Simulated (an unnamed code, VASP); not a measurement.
## TiB in VASP and in the unnamed code

INCAR

```
SYSTEM = TiB
  PREC = Accurate
  ENCUT = 520
  EDIFF = 1E-6
  ISMEAR = 0
  SIGMA = 0.15
  LREAL = .FALSE.
  LASPH = .TRUE.
  NELM = 100
  ALGO = Normal
  ISIF = 2
  LWAVE = .FALSE.
  LCHARG = .FALSE.
  GGA = CA
  NBANDS = 14
```

File KPOINTS:

```
regular mesh
0
G
  20 20 20
  0 0 0
```

The input POSCAR:

```
TiB
1.0
    0.0000000000      2.1010000000      2.1955450000
    2.1010000000      0.0000000000      2.1955450000
    2.1010000000      2.1010000000      0.0000000000
Ti B
1 1
Direct
    0.7500000000      0.7500000000      0.7500000000
    0.0000000000      0.0000000000      0.0000000000
```

Input for the unnamed code:

```yaml
crystal:
  lattice:
    - [0.0, 2.101, 2.195545]
    - [2.101, 0.0, 2.195545]
    - [2.101, 2.101, 0.0]
  atoms:
    - { symbol: Ti, position: [0.75, 0.75, 0.75] }
    - { symbol: B, position: [0.0, 0.0, 0.0] }
basis:
  ecutwfc: 420
kpoints:
  mp_grid: { grid: [20, 20, 20] }
hamiltonian:
  xc: lda
scf:
  occupations: { method: gaussian, width: 0.15 }
output:
  forces: true
  stress: true
  eigenvalues: true
```

Change from the starting cell: strain +0.0450 x Voigt [0, 0, 1, 0, 0, 0], atoms carried along.

Alike in both runs: task single point; functional LDA; k mesh 20 × 20 × 20; occupations gaussian, width 0.15 eV; no spin polarisation.

|  | VASP | unnamed code |
| --- | --- | --- |
| version | VASP 6.6.1 | unnamed code |
| potentials or method | VASP PAW LDA potentials, release 64 (Ti_sv, B) | scalar-relativistic, plane waves, PAW |
| plane-wave cutoff (eV) | 520 | 420 |
| valence electrons in the cell | 15 | 15 |

|  | VASP | unnamed code | unnamed code less VASP |
| --- | --- | --- | --- |
| gap on the k mesh at the Fermi level (eV) | none | none | - |
| pressure (GPa) | 88.1 | 87.8 | -0.34 |
| traceless stress, the component that is largest in VASP (GPa) | 4.75 | 4.76 | +0.017 |

LDA's correlation is that of Perdew and Zunger in VASP and of Perdew and Wang (1992) in the unnamed code. A gap of «none» marks a metal or a gap that the smearing closes. Both programs put the cell under a high pressure, so it lies far from rest at this level.

Noted on VASP's run: the cell as given lies far from equilibrium.
